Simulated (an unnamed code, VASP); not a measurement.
One calculation of AlNi3, two programs

```xyz
4
Lattice="0.0000 2.7984 2.9103 2.7984 0.0000 2.9103 2.7984 2.7984 0.0000" Properties=species:S:1:pos:R:3 pbc="T T T"
Al    2.7984    2.7984    2.9103
Ni    1.3992    1.3992    1.4552
Ni    0.0000    0.0000    0.0000
Ni    4.1976    4.1976    4.3655
```

Change from the starting cell: strain +0.000 along x and y, +0.040 along z, atoms carried along.

Alike in both runs: task single point; functional PBEsol; k mesh 14 × 14 × 14; occupations gaussian, width 0.15 eV; no spin polarisation.

```csv
,VASP,unnamed code
version,VASP 6.6.1,unnamed code
potentials or method,"VASP PAW PBE potentials, release 64 (Al, Ni)","scalar-relativistic, plane waves, PAW"
plane-wave cutoff (eV),520,420
valence electrons in the cell,33,57
```

VASP gave:

| Property | Result |
| --- | --- |
| gap on the k mesh at the Fermi level (eV) | none |
| pressure (GPa) | -7.0 |
| traceless stress, the component that is largest in VASP (GPa) | 0.83 |

Q: Estimate the unnamed code's values.

A: gap on the k mesh at the Fermi level (eV): none; pressure (GPa): -7.2; traceless stress, the component that is largest in VASP (GPa): 0.89.

VASP's potentials were made for PBE, not for PBEsol. A gap of «none» marks a metal or a gap that the smearing closes. VASP's potentials hold 33 valence electrons a cell and the unnamed code's 57, so a difference there can come from the potentials and not from the codes.

Cost of the runs:

- unnamed code: 9.7 s of wall time on 2 threads of an Intel Xeon Platinum 8488C (Sapphire Rapids), started by `dft run input.yaml --threads 2 --pin off --max-ram 5120MiB --backend cpu --events-out ev --progress --plain --runs-dir out`.

Each run was timed once on a host shared with other jobs, which can slow it. A time includes anything else that the run computed. The unnamed code was a development build.
